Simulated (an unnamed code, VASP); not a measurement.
# One calculation of Ga2BAs3, two programs

```xyz
6
Lattice="5.3980 0.0000 0.0000 -2.6990 4.6748 0.0000 0.0000 0.0000 6.5073" Properties=species:S:1:pos:R:3 pbc="T T T"
Ga    0.0000    0.0000    5.2527
Ga    0.0000    0.0000    1.2546
B     0.0000    0.0000    3.2536
As    2.6990    0.0000    3.2536
As   -1.3495    2.3374    3.2536
As    1.3495    2.3374    3.2536
```

Alike in both runs: functional PBE; k mesh 6 × 6 × 4; occupations gaussian, width 0.1 eV; no spin polarisation.

The unnamed code relaxed the structure, and its values are those at the end. VASP's run is a single point on that final structure, the one shown.

```csv
,VASP,unnamed code
version,VASP 6.6.1,unnamed code
potentials or method,"VASP PAW PBE potentials, release 64 (Ga_d, B, As)","scalar-relativistic, plane waves, PAW"
plane-wave cutoff (eV),520,420
valence electrons in the cell,44,74
```

The unnamed code gave:

- gap on the k mesh at the Fermi level (eV): none
- pressure (GPa): 0.0
- rms of the force components (eV/Å): 0.001

Task: Estimate VASP's values.

Result: gap on the k mesh at the Fermi level (eV): none; pressure (GPa): 0.1; rms of the force components (eV/Å): 0.008.

A gap of «none» marks a metal or a gap that the smearing closes. VASP's potentials hold 44 valence electrons a cell and the unnamed code's 74, so a difference there can come from the potentials and not from the codes.

How long it took:

- unnamed code: 147 s of wall time on 1 thread of an Intel Xeon at 2.7 GHz, started by `dft run input.yaml --threads 1 --pin off --max-ram 2560MiB --backend cpu --events-out ev --progress --plain --runs-dir out`.

Each run was timed once on a shared host, so it is rough. The unnamed code's time covers its whole relaxation, of 14 steps. The unnamed code was a development build. These times show the scale of the cost.
